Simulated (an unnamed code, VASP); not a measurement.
## AlGa2 in VASP and in the unnamed code

```
CELL_PARAMETERS angstrom
2.96765 0.00000 0.00000
-1.48382 2.57006 0.00000
0.00000 0.00000 14.20822
ATOMIC_POSITIONS crystal
Al 0.00000 0.00000 0.00000
Al 0.00000 0.00000 0.50000
Ga 0.33333 0.66667 0.84304
Ga 0.33333 0.66667 0.65696
Ga 0.66667 0.33333 0.15696
Ga 0.66667 0.33333 0.34304
```

Change from the starting cell: species swapped into the VS2 type (P6_3/mmc, No. 194).

Alike in both runs: functional PBE; k mesh 6 × 6 × 2; occupations gaussian, width 0.1 eV; no spin polarisation.

The unnamed code relaxed the structure, and its values are those at the end. VASP's run is a single point on that final structure, the one shown.

|  | VASP | unnamed code |
| --- | --- | --- |
| version | VASP 6.6.1 | unnamed code |
| potentials or method | VASP PAW PBE potentials, release 64 (Al, Ga_d) | scalar-relativistic, plane waves, PAW |
| plane-wave cutoff (eV) | 520 | 420 |
| valence electrons in the cell | 58 | 58 |

```csv
,VASP,unnamed code,unnamed code less VASP
gap on the k mesh at the Fermi level (eV),none,none,-
pressure (GPa),0.0,0.0,-0.04
rms of the force components (eV/Å),0.006,0.003,-0.0026
```

A gap of «none» marks a metal or a gap that the smearing closes.

The k mesh is coarse, so the values compare programs but aren't converged.

Cost of the runs:

- unnamed code: 35 s of wall time on 1 thread of an AMD EPYC 7R43 (Zen 3), started by `dft run input.yaml --threads 1 --pin off --max-ram 2560MiB --backend cpu --events-out ev --progress --plain --runs-dir out`.

Each run was timed once on a shared host, so it is rough. The unnamed code's time covers its whole relaxation, of 6 steps. The unnamed code was a development build.
